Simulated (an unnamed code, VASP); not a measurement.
This is a calculation of NbSn for the unnamed code.

The input input.yaml:

```yaml
crystal:
  lattice:
    - [4.05435874, 0.0, 0.0]
    - [-2.02717937, 3.51117767, 0.0]
    - [0.0, 0.0, 5.56227009]
  atoms:
    - { symbol: Nb, position: [-0.003833, -0.005616, 0.010491] }
    - { symbol: Nb, position: [-0.006279, -0.012075, 0.505557] }
    - { symbol: Sn, position: [0.335113, 0.663588, 0.248761] }
    - { symbol: Sn, position: [0.657899, 0.324795, 0.753196] }
kpoints:
  mp_grid: { grid: [8, 8, 5] }
scf:
  occupations: { method: fermi_dirac, width: 0.05 }
hamiltonian:
  xc: pbe
  pseudopotentials: { kind: all_electron, lapw: { basis_error: 0.001 } }
output:
  forces: true
  stress: true
  eigenvalues: true
  populations: true
```

Potentials or basis: all-electron LAPW, scalar-relativistic.

Command:

```bash
$ dft run input.yaml --threads 2 --pin off --max-ram 6144MiB --backend cpu --events-out ev --progress --plain --runs-dir out
```

Translate it to VASP 6.6.1. Potentials there: VASP PAW PBE potentials, release 64 (Nb_sv, Sn_d).

As run (the cutoff follows the program's own potentials):

INCAR

```
PREC = Accurate
ENCUT = 590
EDIFF = 1E-6
ISMEAR = -1
SIGMA = 0.05
LREAL = F
LASPH = T
NELM = 300
ALGO = All
ISIF = 2
LWAVE = F
LCHARG = F
GGA = PE
NBANDS = 35
GGA_COMPAT = F
ISEARCH = 1
KPAR = 4
```

File KPOINTS:

```
regular mesh
0
Gamma
  8 8 5
```

The input POSCAR:

```
NbSn
1.0
    4.0543587400      0.0000000000      0.0000000000
   -2.0271793700      3.5111776700      0.0000000000
    0.0000000000      0.0000000000      5.5622700900
Nb Sn
2 2
Direct
   -0.0038330000     -0.0056160000      0.0104910000
   -0.0062790000     -0.0120750000      0.5055570000
    0.3351130000      0.6635880000      0.2487610000
    0.6578990000      0.3247950000      0.7531960000
```

Potentials or basis: VASP PAW PBE potentials, release 64 (Nb_sv, Sn_d).

Run with:

```sh
$ cat potpaw_PBE.64/Nb_sv/POTCAR potpaw_PBE.64/Sn_d/POTCAR > POTCAR
$ mpirun -np 4 vasp_std > vasp.out
```

Both were run:

|  | VASP | unnamed code | unnamed code less VASP |
| --- | --- | --- | --- |
| gap on the k mesh at the Fermi level (eV) | none | none | - |
| pressure (GPa) | 27.3 | 27.3 | +0.08 |
| traceless stress, the component that is largest in VASP (GPa) | 8.60 | 8.63 | +0.034 |
| rms of the force components (eV/Å) | 0.293 | 0.292 | -0.0007 |

Atom by atom the forces differ by 0.001 eV/Å (rms over components). A gap of «none» marks a metal or a gap that the smearing closes. The unnamed code ran all-electron here, and VASP with PAW potentials.

How long it took:

- unnamed code: 209 s of wall time on 2 threads of an Arm Neoverse V2, started by `dft run input.yaml --threads 2 --pin off --max-ram 6144MiB --backend cpu --events-out ev --progress --plain --runs-dir out`.

Each time is that of a single run on a host shared with other jobs, which can slow it. A time includes anything else that the run computed. The unnamed code was a development build.
